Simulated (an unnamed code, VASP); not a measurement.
## One calculation of BaTe, two programs

```xyz
2
Lattice="0.0000 3.4549 3.4549 3.4549 0.0000 3.4549 3.4549 3.4549 0.0000" Properties=species:S:1:pos:R:3 pbc="T T T"
Ba    0.0000    0.0000    0.0000
Te    3.4549    3.4549    3.4549
```

Change from the starting cell: volume scaled by 1.04, crystal datasets.

Alike in both runs: task electric field gradients; functional PBEsol; k mesh 10 × 10 × 10; occupations fermi-dirac, width 0.05 eV; no spin polarisation.

```csv
,VASP,unnamed code
version,VASP 6.6.1,unnamed code
potentials or method,"VASP PAW PBE potentials, release 64 (Ba_sv, Te), cutoff 520 eV","all-electron PAW with datasets made for the crystal, scalar-relativistic"
```

```csv
,VASP,unnamed code,unnamed code less VASP
pressure (GPa),0.9,0.5,-0.40
```

VASP's potentials were made for PBE, not for PBEsol. The unnamed code ran all-electron here, and VASP with PAW potentials.

Neither program's run includes spin-orbit coupling.

Run times:

|  | VASP | unnamed code |
| --- | --- | --- |
| wall time | not given | 10 s |
| run on | 1 core | 1 thread |
| processor | Intel Xeon Platinum 8559C (Emerald Rapids) | Intel Xeon Platinum 8488C (Sapphire Rapids) |
| launch command | `mpirun -np 1 vasp_std > vasp.out` | `dft run input.yaml --threads 1 --pin off --max-ram 3072MiB --backend cpu --events-out ev --progress --plain --runs-dir out` |

Each time is that of a single run on a shared host, so it is rough. A run may also have computed things that aren't shown. The unnamed code was a development build.
